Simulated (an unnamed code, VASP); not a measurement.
# SiC4: VASP beside the unnamed code

```
Si C
1.0
     3.54065    0.00000    0.00000
     0.00000    3.54065    0.00000
     0.00000    0.00000    5.25404
Si C
1 4
Direct
  0.00000 0.00000 0.61868
  0.00000 0.29639 0.95758
  0.70361 0.00000 0.95758
  0.00000 0.70361 0.95758
  0.29639 0.00000 0.95758
```

Change from the starting cell: species swapped into the TaTe4 type (P4cc, No. 103).

Alike in both runs: task relaxation of cell and atoms; functional PBE; k mesh 10 × 10 × 8; occupations gaussian, width 0.1 eV; no spin polarisation.

|  | VASP | unnamed code |
| --- | --- | --- |
| version | VASP 6.6.1 | unnamed code |
| potentials or method | VASP PAW PBE potentials, release 64 (Si, C) | scalar-relativistic, plane waves, PAW |
| plane-wave cutoff (eV) | 600 | 420 |
| valence electrons in the cell | 20 | 20 |

|  | VASP | unnamed code | unnamed code less VASP |
| --- | --- | --- | --- |
| gap on the k mesh at the Fermi level, each at its own relaxed structure (eV) | none | none | - |
| relaxed volume (Å³/atom) | 13.82 | 14.15 | +0.332 |
| relaxed length of the cell vector where the two differ most in proportion (Å) | 5.492 | 5.624 | +0.1318 |

A gap of «none» marks a metal or a gap that the smearing closes.

Run times:

- unnamed code: 200 s of wall time on 1 thread of an Arm Neoverse V1, started by `dft run input.yaml --threads 1 --pin off --max-ram 2560MiB --backend cpu --events-out ev --progress --plain --runs-dir out`.

Each run was timed once on a shared host, so it is rough. The unnamed code's time covers its whole relaxation, of 14 steps. The unnamed code was a development build. These times show the scale of the cost.
